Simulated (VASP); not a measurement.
# La (P6_3/mmc) in VASP: a series of runs

La is run at these levels: LDA; tasks: single point, relaxation of cell and atoms.

Everything below comes from runs of VASP 6.6.1. Logs are shortened: lines on timing, memory, paths and dates and some standing lists are left out, and cuts for length are marked.

### Step 1. The cell of the first run

Symmetry: P6_3/mmc, No. 194, hexagonal system. The conventional cell has a = 3.576 Å, b = 3.576 Å, c = 5.916 Å, α = 90.00°, β = 90.00°, γ = 120.00°. Within 4.7 Å of La (site symmetry -6m2) lie 12 La at 3.58 to 3.61 Å.

### Step 2. Single point, LDA

Input file INCAR:

```
PREC = Accurate
ENCUT = 520
EDIFF = 1E-6
ISMEAR = -1
SIGMA = 0.1
LREAL = False
LASPH = True
NELM = 60
ALGO = Normal
ISIF = 2
LWAVE = False
LCHARG = False
NBANDS = 18
```

Input file KPOINTS:

```
regular mesh
0
Gamma
  14 14 8
```

Input file POSCAR:

```
La
1.0
    3.5759633798      0.0000000000      0.0000000000
   -1.7879816899      3.0968751300      0.0000000000
    0.0000000000      0.0000000000      5.9163538227
La
2
Direct
    0.3333333333      0.6666666667      0.2500000000
    0.6666666667      0.3333333333      0.7500000000
```

Potentials or basis: VASP PAW LDA potentials, release 64 (La).

Launch:

```console
cat potpaw_LDA.64/La/POTCAR > POTCAR
mpirun -np 1 vasp_std > vasp.out
```

OUTCAR:

```text
PREC = Accurate
   ENCUT = 520
   EDIFF = 1E-6
   ISMEAR = -1
   LREAL = False
   LASPH = True
   NELM = 60
   ISIF = 2

 ion  position               nearest neighbor table
   1  0.333  0.667  0.250-   2 3.61   2 3.61   2 3.61   2 3.61   2 3.61   2 3.61
   2  0.667  0.333  0.750-   1 3.61   1 3.61   1 3.61   1 3.61   1 3.61   1 3.61

  LATTYP: Found a hexagonal cell.
 ALAT       =     3.5759633798
 C/A-ratio  =     1.6544783026

  Lattice vectors:

 A1 = (   3.5759633798,   0.0000000000,   0.0000000000)
 A2 = (  -1.7879816899,   3.0968751300,   0.0000000000)
 A3 = (   0.0000000000,   0.0000000000,   5.9163538227)

Analysis of symmetry for initial positions (statically):
=====================================================================
 Subroutine PRICEL returns:
 Original cell was already a primitive cell.

 Routine SETGRP: Setting up the symmetry group for a
 hexagonal supercell.

 Subroutine GETGRP returns: Found 24 space group operations
 (whereof 12 operations were pure point group operations)
 out of a pool of 24 trial point group operations.

The static configuration has the point symmetry D_3d.
 The point group associated with its full space group is D_6h.

Analysis of symmetry for dynamics (positions and initial velocities):
=====================================================================
 Subroutine PRICEL returns:
 Original cell was already a primitive cell.

 Routine SETGRP: Setting up the symmetry group for a
 hexagonal supercell.

 Subroutine GETGRP returns: Found 24 space group operations
 (whereof 12 operations were pure point group operations)
 out of a pool of 24 trial point group operations.

The dynamic configuration has the point symmetry D_3d.
 The point group associated with its full space group is D_6h.

 Subroutine INISYM returns: Found 24 space group operations
 (whereof 12 operations are pure point group operations),
 and found     1 'primitive' translations

----------------------------------------------------------------------------------------

                                     Primitive cell

  volume of cell :      65.5195

  direct lattice vectors                    reciprocal lattice vectors
     3.575963380  0.000000000  0.000000000     0.279644922  0.161453071  0.000000000
    -1.787981690  3.096875130  0.000000000     0.000000000  0.322906142  0.000000000
     0.000000000  0.000000000  5.916353823     0.000000000  0.000000000  0.169023022

[... 81 lines left out ...]
   ENCUT  =  520.0 eV  38.22 Ry    6.18 a.u.   6.65  6.65 11.00*2*pi/ulx,y,z
   NELM   =     60;   NELMIN=  2; NELMDL= -5     # of ELM steps
   EDIFF  = 0.1E-05   stopping-criterion for ELM
   LREAL  =      F    real-space projection
   EDIFFG = 0.1E-04   stopping-criterion for IOM
   NSW    =      0    number of steps for IOM
   IBRION =     -1    ionic relax: 0-MD 1-quasi-New 2-CG
   NFREE  =      0    steps in history (QN), initial steepest desc. (CG)
   ISIF   =      2    stress and relaxation
   ISYM   =      2    0-nonsym 1-usesym 2-fastsym
   POTIM  = 0.5000    time-step for ionic-motion
   TEBEG  =    0.0;   TEEND  =   0.0 temperature during run
   PSTRESS=    0.0 pullay stress
   NELECT =      22.0000    total number of electrons
   NUPDOWN=      -1.0000    fix difference up-down
   EMIN   =  10.00;   EMAX   =-10.00  energy-range for DOS
   EFERMI =   0.00;   METHOD = LEGACY
   ISMEAR =    -1;   SIGMA  =   0.10  broadening in eV -4-tet -1-fermi 0-gaus
   EFERMI_NEDOS =   21; number of points for ismear=-14 and -15
   IALGO  =     38    algorithm
   IMIX   =      4    mixing-type and parameters
     AMIX     =   0.40;   BMIX     =  1.00
     AMIX_MAG =   1.60;   BMIX_MAG =  1.00
  volume/ion in A,a.u.               =      32.76       221.07
  Fermi-wavevector in a.u.,A,eV,Ry     =   1.137869  2.150260 17.616073  1.294745
  Thomas-Fermi vector in A             =   2.274573
   LORBIT       =      0    0 simple, 1 ext, 2 COOP (PROOUT), +10 PAW based schemes
   GGA     = CA    functional components
   LHFCALC =     F    Hartree Fock is set to
   AEXX    =    0.0000 exact exchange contribution
   IVDW    =     0    specifies the selected vdW correction
   LEPSILON=     F    determine dielectric tensor
   LRPA    =     F    only Hartree local field effects (RPA)
 non-spin polarized calculation
  energy-cutoff  :      520.00
  volume of cell :       65.52
 maximum number of plane-waves:      1792
 NGX is ok and might be reduce to    28

 number of electron      21.9999999 magnetization

 Free energy of the ion-electron system (eV)
  ---------------------------------------------------
  ext. energy  EPLUGINS =         0.00000000
  ---------------------------------------------------
  free energy    TOTEN  =       -11.14194754 eV

  energy without entropy =      -11.02677226  energy(sigma->0) =      -11.08435990

 E-fermi :   8.9045     XC(G=0): -10.2829

 val. band max:        8.9004240056   @ k =   0.3571   0.2857   0.1250
 cond. band min:       8.9117704207   @ k =   0.3571   0.2143   0.2500
 fundamental gap:      0.0113464151
 Fermi energy:         8.9044719064

 k-point     1 :       0.0000    0.0000    0.0000
  band No.  band energies     occupation
      1     -23.6951      2.00000
      2     -23.3872      2.00000
      3      -8.3444      2.00000
      4      -6.5980      2.00000
      5      -6.5980      2.00000
      6      -6.3909      2.00000
[... 481 lines left out ...]
      5      -7.6043      2.00000
      6      -7.2622      2.00000
[... 10 lines left out ...]
     17      10.6931      0.00000
     18      10.8816      0.00000

 [... further k-points ...]

------------------------ aborting loop because EDIFF is reached ----------------------------------------

  FORCE on cell =-STRESS in cart. coord.  units (eV):
  Direction    XX          YY          ZZ          XY          YZ          ZX
  --------------------------------------------------------------------------------------
  -------------------------------------------------------------------------------------
  Total       -0.0416900     -0.0416900     -0.0353719     -0.0000000      0.0000000      0.0000000
  in kB       -1.0194621     -1.0194621     -0.8649631     -0.0000000      0.0000000      0.0000000
  external PRESSURE =      -0.9679624 kB  Pullay stress =       0.0000000 kB

 VOLUME and BASIS-vectors are now :
 -----------------------------------------------------------------------------
  energy-cutoff  :      520.00
  volume of cell :       65.52
      direct lattice vectors                 reciprocal lattice vectors
     3.575963380  0.000000000  0.000000000     0.279644922  0.161453071  0.000000000
    -1.787981690  3.096875130  0.000000000     0.000000000  0.322906142  0.000000000
     0.000000000  0.000000000  5.916353823     0.000000000  0.000000000  0.169023022

 POSITION                                       TOTAL-FORCE (eV/Angst)
 -----------------------------------------------------------------------------------
     -0.00000      2.06458      1.47909         0.000000     -0.000000      0.000000
      1.78798      1.03229      4.43727        -0.000000      0.000000      0.000000
 -----------------------------------------------------------------------------------
    total drift:                               -0.000000      0.000000     -0.000000

  FREE ENERGIE OF THE ION-ELECTRON SYSTEM (eV)
  ---------------------------------------------------
  free  energy   TOTEN  =       -11.1419475350 eV

  energy  without entropy=      -11.0267722636  energy(sigma->0) =      -11.08435990
```

OSZICAR:

```text
N       E                     dE             d eps       ncg     rms          rms(c)
DAV:   1     0.240636703740E+03    0.24064E+03   -0.80591E+03  4392   0.174E+03
DAV:   2     0.234336210549E+02   -0.21720E+03   -0.21383E+03  6128   0.306E+02
DAV:   3    -0.778361289053E+01   -0.31217E+02   -0.30163E+02  7168   0.134E+02
DAV:   4    -0.109400265743E+02   -0.31564E+01   -0.31130E+01  8602   0.369E+01
DAV:   5    -0.111787462540E+02   -0.23872E+00   -0.23747E+00  7000   0.955E+00    0.387E+00
DAV:   6    -0.111682848948E+02    0.10461E-01   -0.49591E-01  8624   0.458E+00    0.196E+00
DAV:   7    -0.111438036147E+02    0.24481E-01   -0.39227E-02  7160   0.122E+00    0.581E-01
DAV:   8    -0.111418147383E+02    0.19889E-02   -0.82665E-03  8600   0.627E-01    0.891E-02
DAV:   9    -0.111419261802E+02   -0.11144E-03   -0.66019E-04  7256   0.154E-01    0.405E-02
DAV:  10    -0.111419483608E+02   -0.22181E-04   -0.14291E-04  8552   0.748E-02    0.281E-02
DAV:  11    -0.111419474421E+02    0.91869E-06   -0.12506E-05  7208   0.322E-02    0.113E-02
DAV:  12    -0.111419475350E+02   -0.92864E-07   -0.15105E-06  6016   0.161E-02
   1 F= -.11141948E+02 E0= -.11084360E+02  d E =-.115175E+00
```

Run time: 2 min. Hardware: 1 thread of Intel Xeon Platinum 8488C (Sapphire Rapids), shared host; peak memory 0.27 GiB.

Results:

```
Free energy            : -11.1419 eV
Pressure               : -0.1 GPa
Band gap on the k mesh : zero (bands 11 and 12 overlap by 1.60 eV)
```

Levels at points of the mesh, in eV from the Fermi level:
| k point | band 8 | band 9 | band 10 | band 11 | band 12 | band 13 | band 14 | band 15 |
| --- | --- | --- | --- | --- | --- | --- | --- | --- |
| (0.00, 0.00, 0.00) | -15.27 | -3.04 | -1.85 | 0.98 | 1.44 | 1.44 | 1.53 | 1.61 |
| (0.50, 0.00, 0.00) | -15.54 | -1.88 | -1.37 | -1.19 | 1.41 | 1.41 | 1.47 | 1.48 |
| (0.00, 0.00, 0.50) | -15.39 | -1.71 | -1.71 | 0.68 | 0.68 | 1.52 | 1.52 | 1.52 |
| (0.50, 0.00, 0.50) | -15.76 | -1.87 | -1.87 | -0.61 | -0.61 | 1.65 | 1.65 | 1.90 |

Caveat: spin-orbit coupling is left out, which moves the levels of the heavy elements.

### Step 3. Relaxation of cell and atoms, LDA

This run uses another cell than the first one, of 36.96 Å³/atom.

Input file INCAR:

```
ALGO = Normal
EDIFF = 1E-6
EDIFFG = -0.002
ENCUT = 600
IBRION = 2
ISIF = 3
ISMEAR = -1
LASPH = True
LCHARG = False
LREAL = False
LWAVE = False
NELM = 100
NSW = 100
PREC = Accurate
SIGMA = 0.1
```

Input file KPOINTS:

```
k-points
0
Gamma
  14 14 8
```

Input file POSCAR:

```
La
1.0
    3.7500000000      0.0000000000      0.0000000000
   -1.8750000000      3.2475952642      0.0000000000
    0.0000000000      0.0000000000      6.0700000000
La
2
Direct
    0.3333333333      0.6666666667      0.2500000000
    0.6666666667      0.3333333333      0.7500000000
```

Potentials or basis: VASP PAW LDA potentials, release 64 (La).

Launch:

```console
cat potpaw_LDA.64/La/POTCAR > POTCAR
mpirun -np 1 vasp_std > vasp.out
```

It took 15 min on 1 thread of Intel Xeon Platinum 8488C (Sapphire Rapids), shared host; peak memory 0.32 GiB.

The run converged. Its results:

```
Free energy                           : -11.1426 eV
Relaxed volume                        : 32.66 Å³/atom
Relaxed cell                          : a = 3.572 Å, b = 3.572 Å, c = 5.913 Å, α = 90.00°, β = 90.00°, γ = 120.00°
Space group after relaxing (to 0.1 Å) : P6_3/mmc (No. 194)
Energy gained by relaxing             : 42.4 meV/atom
Ionic steps                           : 12
Pressure after relaxing               : 0.0 GPa
Band gap on the k mesh                : zero (bands 11 and 12 overlap by 1.60 eV)
```

Step by step:
| step | energy change (eV) | largest force (eV/Å) | pressure (GPa) | volume (Å³) |
| --- | --- | --- | --- | --- |
| 1 | 0.0000 | 0.0000 | -2.95 | 73.92 |
| 2 | -0.0802 | 0.0000 | -0.58 | 66.88 |
| 3 | -0.0828 | 0.0000 | -0.03 | 65.53 |
| 4 | -0.0828 | 0.0000 | 0.07 | 65.37 |
| 5 | -0.0838 | 0.0000 | 0.03 | 65.32 |
| 6 | -0.0847 | 0.0000 | 0.03 | 65.21 |
| 7 | -0.0847 | 0.0000 | 0.03 | 65.20 |
| 8 | -0.0847 | 0.0000 | 0.00 | 65.20 |
| 9 | -0.0847 | 0.0000 | 0.05 | 65.21 |
| 10 | -0.0848 | 0.0000 | 0.02 | 65.25 |
| 11 | -0.0848 | 0.0000 | 0.00 | 65.32 |
| 12 | -0.0848 | 0.0000 | 0.00 | 65.33 |

Final structure:
```
La
1.0
     3.57173    0.00000    0.00000
    -1.78587    3.09321    0.00000
     0.00000    0.00000    5.91320
La
2
Cartesian
  0.0000 2.0621 1.4783
  1.7859 1.0311 4.4349
```

Levels at points of the mesh, in eV from the Fermi level:
```tsv
k point	band 8	band 9	band 10	band 11	band 12	band 13	band 14	band 15
(0.00, 0.00, 0.00)	-15.25	-3.04	-1.86	0.98	1.44	1.44	1.54	1.61
(0.50, 0.00, 0.00)	-15.53	-1.89	-1.37	-1.19	1.41	1.42	1.47	1.48
(0.00, 0.00, 0.50)	-15.37	-1.70	-1.70	0.68	0.68	1.53	1.53	1.53
(0.50, 0.00, 0.50)	-15.75	-1.87	-1.87	-0.62	-0.62	1.66	1.66	1.91
```

Caveat: spin-orbit coupling is left out, which moves the levels of the heavy elements. Zero-point motion and thermal expansion aren't in these numbers.
